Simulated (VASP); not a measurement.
## Pt: electric field gradients with PBE

The system is Pt.

```
Pt
1.0
    -1.59180    1.59180    1.59180
     1.59180   -1.59180    1.59180
     1.59180    1.59180   -1.59180
Pt
1
Direct
  0.00000 0.00000 0.00000
```

This isn't the form of Pt at room conditions, which is fcc.

```
Program                : VASP 6.6.1
Task                   : electric field gradients
Functional             : PBE
Potentials or basis    : VASP PAW PBE potentials, release 64 (Pt)
Cutoff                 : 400 eV
k mesh                 : 15 × 15 × 15
Occupations            : fermi-dirac, width 0.05 eV
Spin                   : no spin polarisation
Dipole correction      : no
Further INCAR settings : ALGO = Normal; EDIFF = 1e-08; NBANDS = 11
```

The pressure is -4.8 GPa, the band gap on the k mesh is zero (bands 5 and 6 overlap by 2.01 eV) and the largest electric field gradient by atom is under 0.05 V/Å² on every atom.

Levels at points of the mesh, in eV from the Fermi level:
```csv
k point,band 3,band 4,band 5,band 6,band 7,band 8
"(0.00, 0.00, 0.00)",-3.39,-3.39,-0.99,-0.99,17.08,17.08
```

It took 13 s on 1 thread of Intel Xeon 8481C (shared host), peak memory 0.13 GiB.

Caveat: the cell stands under tension; spin-orbit coupling is left out, which moves the levels of the heavy elements.
